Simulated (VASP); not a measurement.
SnSe: single point with PBEsol

Crystal: SnSe.

```
Sn Se
1.0
     0.00000    3.01000    3.01000
     3.01000    0.00000    3.01000
     3.01000    3.01000    0.00000
Sn Se
1 1
Direct
  0.00000 0.00000 0.00000
  0.50000 0.50000 0.50000
```

* Program: VASP 6.6.1
* Task: single point
* Functional: PBEsol
* Potentials or basis: VASP PAW PBE potentials, release 64 (Sn_d, Se)
* Cutoff: 520 eV
* k mesh: 8 × 8 × 8
* Occupations: fermi-dirac, width 0.05 eV
* Spin: non-collinear spin, zero start, spin-orbit coupling
* Starting moments: [[0.0, 0.0, 0.0], [0.0, 0.0, 0.0]] μB

* Pressure: -1.9 GPa
* Net moment: 0.00 μB per cell
* Valence electrons inside the program's atomic spheres: Sn 12.04; Se 3.78

Moments on the atoms (μB; x, y, z):
```
Sn  0.00 0.00 0.00
Se  0.00 0.00 0.00
```

Run time: 80 s on 1 thread of Intel(R) Xeon(R) Platinum 8259CL CPU @ 2.50GHz (Skylake/Cascade Lake), with other jobs on the host, peak memory 0.35 GiB.

Caveat: the PAW data sets were made with another functional, which shifts forces and pressure a little.
